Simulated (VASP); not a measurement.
# Be2S3 (C2/m) in VASP: notebook

Runs on Be2S3. Level: PBE. Tasks: single point.

All numbers are computed with VASP 6.6.1; they aren't measurements. Logs are shortened: lines on timing, memory, paths and dates and some standing lists are left out, and cuts for length are marked.

## Step 1: The cell of the first run

Symmetry: C2/m, No. 12, monoclinic system. Conventional cell: a = 4.984 Å, b = 9.675 Å, c = 4.634 Å, α = 90.00°, β = 118.34°, γ = 90.00°. Be (site symmetry -1) has 2 S at 2.05 Å and 2 Be at 2.49 Å within 2.7 Å. S (site symmetry 2) has 2 Be at 2.05 Å and 3 S at 2.36 to 2.49 Å within 2.7 Å. Within 3.2 Å of S (site symmetry 2/m) lie 2 S at 2.36 Å and 4 Be at 3.17 Å.

The cell was generated, and may not be a known phase.

## Step 2: Single point, PBE

The input, INCAR:

```
PREC = Accurate
ENCUT = 600
EDIFF = 1E-6
ISMEAR = 0
SIGMA = 0.2
LREAL = F
LASPH = T
NELM = 120
ALGO = Normal
ISIF = 2
LWAVE = F
LCHARG = T
GGA = PE
LELF = T
LVHAR = T
NBANDS = 19
GGA_COMPAT = F
```

The input, KPOINTS:

```
Automatic mesh
0
Gamma
  4 4 4
```

The input, POSCAR:

```
Be2S3
1.0
    2.4777312327     -4.8374796057     -0.2673794207
    2.4777312327      4.8374796057     -0.2673794207
   -1.7490307689      0.0000000000      4.2910263599
Be S
2 3
Direct
    0.0000000000      0.5000000000      0.5000000000
    0.5000000000      0.0000000000      0.5000000000
    0.7441547831      0.2558452169      0.0000000000
    0.2558452169      0.7441547831      0.0000000000
    0.5000000000      0.5000000000      0.0000000000
```

Potentials or basis: VASP PAW PBE potentials, release 64 (Be, S).

Command:

```bash
$ cat potpaw_PBE.64/Be/POTCAR potpaw_PBE.64/S/POTCAR > POTCAR
$ mpirun -np 1 vasp_std > vasp.out
```

OUTCAR:

```text
PREC = Accurate
   ENCUT = 600
   EDIFF = 1E-6
   ISMEAR = 0
   LREAL = F
   LASPH = T
   NELM = 120
   ISIF = 2
   GGA = PE

 ion  position               nearest neighbor table
   1  0.000  0.500  0.500-   4 2.05   3 2.05
   2  0.500  0.000  0.500-   3 2.05   4 2.05
   3  0.744  0.256  0.000-   1 2.05   2 2.05   5 2.36   4 2.49   4 2.49
   4  0.256  0.744  0.000-   2 2.05   1 2.05   5 2.36   3 2.49   3 2.49
   5  0.500  0.500  0.000-   3 2.36   4 2.36

  LATTYP: Found a base centered monoclinic cell.
 ALAT       =     4.9842326656
 B/A-ratio  =     1.9411130781
 C/A-ratio  =     0.9296898776
 COS(beta)  =    -0.4746264487

  Lattice vectors:

 A1 = (   2.4777312327,  -4.8374796057,  -0.2673794207)
 A2 = (   2.4777312327,   4.8374796057,  -0.2673794207)
 A3 = (  -1.7490307689,   0.0000000000,   4.2910263599)

Analysis of symmetry for initial positions (statically):
=====================================================================
 Subroutine PRICEL returns:
 Original cell was already a primitive cell.

 Routine SETGRP: Setting up the symmetry group for a
 base centered monoclinic supercell.

 Subroutine GETGRP returns: Found  4 space group operations
 (whereof  4 operations were pure point group operations)
 out of a pool of  4 trial point group operations.

The static configuration has the point symmetry C_2h.

Analysis of symmetry for dynamics (positions and initial velocities):
=====================================================================
 Subroutine PRICEL returns:
 Original cell was already a primitive cell.

 Routine SETGRP: Setting up the symmetry group for a
 base centered monoclinic supercell.

 Subroutine GETGRP returns: Found  4 space group operations
 (whereof  4 operations were pure point group operations)
 out of a pool of  4 trial point group operations.

The dynamic configuration has the point symmetry C_2h.

 Subroutine INISYM returns: Found  4 space group operations
 (whereof  4 operations are pure point group operations),
 and found     1 'primitive' translations

----------------------------------------------------------------------------------------

[... 93 lines left out ...]
   LSORBIT =      F    spin-orbit coupling
   LASPH  =      T    aspherical Exc in radial PAW
   ENCUT  =  600.0 eV  44.10 Ry    6.64 a.u.  10.87 10.87  9.25*2*pi/ulx,y,z
   NELM   =    120;   NELMIN=  2; NELMDL= -5     # of ELM steps
   EDIFF  = 0.1E-05   stopping-criterion for ELM
   LREAL  =      F    real-space projection
   EDIFFG = 0.1E-04   stopping-criterion for IOM
   NSW    =      0    number of steps for IOM
   IBRION =     -1    ionic relax: 0-MD 1-quasi-New 2-CG
   NFREE  =      0    steps in history (QN), initial steepest desc. (CG)
   ISIF   =      2    stress and relaxation
   ISYM   =      2    0-nonsym 1-usesym 2-fastsym
   POTIM  = 0.5000    time-step for ionic-motion
   TEBEG  =    0.0;   TEEND  =   0.0 temperature during run
   PSTRESS=    0.0 pullay stress
   NELECT =      22.0000    total number of electrons
   NUPDOWN=      -1.0000    fix difference up-down
   EMIN   =  10.00;   EMAX   =-10.00  energy-range for DOS
   EFERMI =   0.00;   METHOD = LEGACY
   ISMEAR =     0;   SIGMA  =   0.20  broadening in eV -4-tet -1-fermi 0-gaus
   EFERMI_NEDOS =   21; number of points for ismear=-14 and -15
   IALGO  =     38    algorithm
   IMIX   =      4    mixing-type and parameters
     AMIX     =   0.40;   BMIX     =  1.00
     AMIX_MAG =   1.60;   BMIX_MAG =  1.00
  volume/ion in A,a.u.               =      19.67       132.73
  Fermi-wavevector in a.u.,A,eV,Ry     =   0.993816  1.878040 13.438074  0.987671
  Thomas-Fermi vector in A             =   2.125724
   LORBIT       =      0    0 simple, 1 ext, 2 COOP (PROOUT), +10 PAW based schemes
   GGA     = PE    functional components
   LHFCALC =     F    Hartree Fock is set to
   AEXX    =    0.0000 exact exchange contribution
   IVDW    =     0    specifies the selected vdW correction
   LEPSILON=     F    determine dielectric tensor
   LRPA    =     F    only Hartree local field effects (RPA)
 non-spin polarized calculation
 Gauss-broadening in eV      SIGMA  =   0.20
  energy-cutoff  :      600.00
  volume of cell :       98.34
 maximum number of plane-waves:      3302
 NGX is ok and might be reduce to    48

 number of electron      21.9999999 magnetization

 Free energy of the ion-electron system (eV)
  ---------------------------------------------------
  ext. energy  EPLUGINS =         0.00000000
  ---------------------------------------------------
  free energy    TOTEN  =       -16.80846513 eV

  energy without entropy =      -16.79797820  energy(sigma->0) =      -16.80322166

 E-fermi :   3.3462     XC(G=0):  -8.6008

 val. band max:        3.1337485503   @ k =   0.2500  -0.0000  -0.0000
 cond. band min:       3.5796194702   @ k =   0.5000   0.2500   0.2500
 fundamental gap:      0.4458709200
 Fermi energy:         3.3462057135

 k-point     1 :       0.0000    0.0000    0.0000
  band No.  band energies     occupation
      1     -12.8572      2.00000
      2      -9.3483      2.00000
      3      -7.9170      2.00000
      4      -3.7806      2.00000
      5      -3.4972      2.00000
      6      -3.1491      2.00000
[... 505 lines left out ...]
      6      -1.4228      2.00000
[... 11 lines left out ...]
     18       8.3792      0.00000
     19       8.9192      0.00000

------------------------ aborting loop because EDIFF is reached ----------------------------------------

  FORCE on cell =-STRESS in cart. coord.  units (eV):
  Direction    XX          YY          ZZ          XY          YZ          ZX
  --------------------------------------------------------------------------------------
  -------------------------------------------------------------------------------------
  Total       -0.0834623      0.1114059      0.0447558      0.0000000      0.0000000     -0.0108741
  in kB       -1.3597897      1.8150557      0.7291738      0.0000000      0.0000000     -0.1771645
  external PRESSURE =       0.3948133 kB  Pullay stress =       0.0000000 kB

 VOLUME and BASIS-vectors are now :
 -----------------------------------------------------------------------------
  energy-cutoff  :      600.00
  volume of cell :       98.34
      direct lattice vectors                 reciprocal lattice vectors
     2.477731233 -4.837479606 -0.267379421     0.211082074 -0.103359609  0.086037468
     2.477731233  4.837479606 -0.267379421     0.211082074  0.103359609  0.086037468
    -1.749030769  0.000000000  4.291026360     0.026305596  0.000000000  0.243766691

 POSITION                                       TOTAL-FORCE (eV/Angst)
 -----------------------------------------------------------------------------------
      0.36435      2.41874      2.01182        -0.000000      0.000000      0.000000
      0.36435     -2.41874      2.01182        -0.000000      0.000000      0.000000
      2.47773     -2.36219     -0.26738         0.000000     -0.010115     -0.000000
      2.47773      2.36219     -0.26738        -0.000000      0.010115      0.000000
      2.47773      0.00000     -0.26738        -0.000000     -0.000000      0.000000
 -----------------------------------------------------------------------------------
    total drift:                                0.000000      0.000000      0.000000

  FREE ENERGIE OF THE ION-ELECTRON SYSTEM (eV)
  ---------------------------------------------------
  free  energy   TOTEN  =       -16.8084651280 eV

  energy  without entropy=      -16.7979781957  energy(sigma->0) =      -16.80322166
```

OSZICAR:

```text
N       E                     dE             d eps       ncg     rms          rms(c)
DAV:   1     0.105301733188E+03    0.10530E+03   -0.98494E+03   912   0.109E+03
DAV:   2    -0.802828065425E+01   -0.11333E+03   -0.10902E+03  1240   0.181E+02
DAV:   3    -0.170132696826E+02   -0.89850E+01   -0.89074E+01  1234   0.572E+01
DAV:   4    -0.171507215155E+02   -0.13745E+00   -0.13729E+00  1189   0.783E+00
DAV:   5    -0.171536362619E+02   -0.29147E-02   -0.29144E-02  1181   0.115E+00    0.159E+01
DAV:   6    -0.168468655901E+02    0.30677E+00   -0.56302E-01  1118   0.335E+00    0.943E+00
DAV:   7    -0.168070035448E+02    0.39862E-01   -0.28698E-01  1050   0.260E+00    0.162E+00
DAV:   8    -0.168080738647E+02   -0.10703E-02   -0.30363E-02  1163   0.927E-01    0.258E-01
DAV:   9    -0.168081822505E+02   -0.10839E-03   -0.39896E-03  1099   0.382E-01    0.109E-01
DAV:  10    -0.168083816340E+02   -0.19938E-03   -0.55542E-04  1044   0.129E-01    0.398E-02
DAV:  11    -0.168084548166E+02   -0.73183E-04   -0.82548E-05  1084   0.513E-02    0.215E-02
DAV:  12    -0.168084640296E+02   -0.92130E-05   -0.23978E-05  1093   0.237E-02    0.775E-03
DAV:  13    -0.168084650570E+02   -0.10274E-05   -0.35246E-06   972   0.954E-03    0.210E-03
DAV:  14    -0.168084651280E+02   -0.71032E-07   -0.40696E-07   656   0.393E-03
   1 F= -.16808465E+02 E0= -.16803222E+02  d E =-.104869E-01
```

It took 80 s on 1 thread of AMD EPYC (Zen 3), shared host; peak memory 0.26 GiB.

Results:

```
Free energy            : -16.8085 eV
Pressure               : 0.0 GPa
Largest force          : 0.010 eV/Å
Band gap on the k mesh : zero (bands 11 and 12 overlap by 2.58 eV)
```

Forces on the atoms (eV/Å):
```
Be   0.000  0.000  0.000
Be   0.000  0.000  0.000
S    0.000 -0.010  0.000
S    0.000  0.010  0.000
S    0.000  0.000  0.000
```

Stress tensor (GPa, compression positive):
```
-0.14  0.00 -0.02
 0.00  0.18  0.00
-0.02  0.00  0.07
```

Caveat: the k points lie up to 0.39 Å⁻¹ apart, too coarse for converged energies and pressures of a metal.

## Step 3: Single point, PBE

The input, INCAR:

```
SYSTEM = Be2S3
PREC = Accurate
ENCUT = 600
EDIFF = 1E-6
ISMEAR = 0
SIGMA = 0.2
LREAL = .FALSE.
LASPH = .TRUE.
NELM = 120
ALGO = Normal
ISIF = 2
LWAVE = .FALSE.
LCHARG = .TRUE.
GGA = PE
LELF = .TRUE.
LVHAR = .TRUE.
NBANDS = 33
GGA_COMPAT = .FALSE.
```

The input, KPOINTS:

```
regular mesh
0
G
  5 5 1
  0 0 0
```

The input, POSCAR:

```
Be2S3
1.0
    3.0495922859     -1.7121418403     -0.0013541710
    3.0495922859      1.7121418403     -0.0013541710
   -1.9708678949      0.0000000000     18.1329701604
Be S
4 6
Direct
    0.6634971384      0.6634971384      0.1474005328
    0.3365028616      0.3365028616      0.8525994672
    0.1917075003      0.1917075003      0.5972454097
    0.8082924997      0.8082924997      0.4027545903
    0.3443933462      0.3443933462      0.1747731026
    1.1382294057      1.1382294057      0.4009695138
    0.7912748494      0.7912748494      0.0390243289
    0.6556066538      0.6556066538      0.8252268974
   -0.1382294057     -0.1382294057      0.5990304862
    0.2087251506      0.2087251506      0.9609756711
```

Potentials or basis: VASP PAW PBE potentials, release 64 (Be, S).

Command:

```bash
$ cat potpaw_PBE.64/Be/POTCAR potpaw_PBE.64/S/POTCAR > POTCAR
$ mpirun -np 1 vasp_std > vasp.out
```

Wall time 1.9 min (1 thread of Intel Xeon 8481C, shared host); peak memory 0.34 GiB.

Results (log left out):

* Free energy: -45.6484 eV
* Pressure: 0.0 GPa
* Largest force: 0.092 eV/Å
* Band gap on the k mesh: 0.56 eV (least direct gap 0.64 eV)

Forces on the atoms (eV/Å):
```
Be   0.002  0.000  0.014
Be  -0.002  0.000 -0.014
Be   0.008  0.000 -0.042
Be  -0.008  0.000  0.042
S    0.001  0.000 -0.007
S   -0.006  0.000 -0.045
S   -0.029  0.000 -0.088
S   -0.001  0.000  0.007
S    0.006  0.000  0.045
S    0.029  0.000  0.088
```

Stress tensor (GPa, compression positive):
```
 0.07  0.00  0.01
 0.00 -0.11  0.00
 0.01  0.00  0.07
```

Levels at points of the mesh, in eV from the valence-band top:
```csv
k point,band 20,band 21,band 22,band 23,band 24,band 25
"(0.00, 0.00, 0.00)",-0.81,-0.64,0.00,0.64,2.09,4.61
```

Caveat: the k points lie up to 0.42 Å⁻¹ apart; this functional lacks dispersion, which binds layers or chains, so the pressure and a relaxed spacing across them are unreliable. A k mesh can miss the band edges.

The gap in the log of VASP goes by the Fermi energy; the results here count the filled bands.